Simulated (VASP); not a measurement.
ZnBrF, a slab with vacuum:

```
Zn F Br
1.0
     3.47919    0.00000    0.00000
    -1.73959    3.01307    0.00000
     0.00000    0.00000   28.59391
Zn F Br
1 1 1
Direct
  0.00000 0.00000 0.32276
  0.33333 0.66667 0.35274
  0.66667 0.33333 0.26876
```

Base run:

| Quantity | Value |
| --- | --- |
| Program | VASP 6.6.1 |
| Functional | PBE |
| Potentials or basis | VASP PAW PBE potentials, release 64 (Zn, F, Br) |
| Cutoff | 520 eV |
| k mesh | 12 × 12 × 1 |
| Occupations | gaussian, width 0.01 eV |
| Spin | no spin polarisation |

Its results: band gap on the k mesh 2.37 eV; largest force 0.278 eV/Å.

Question: The run is repeated on the same cell with these changes: functional from PBE to r2SCAN. What comes out?

Answer: Band gap on the k mesh 2.92 eV; largest force 0.027 eV/Å.

Caveats: the PAW data sets were made with another functional, which shifts forces and pressure a little (at least some runs).

A k mesh can miss the band edges.

Wall-clock times with 3 atoms in the input: PBE single point, 2.5 min; r2SCAN single point, 7.4 min. They ran on one MPI rank of Intel Xeon Platinum 8488C (Sapphire Rapids). Launch command: `mpirun -np 1 vasp_std > vasp.out`. This isn't a like-for-like benchmark. The hosts were shared with other jobs.
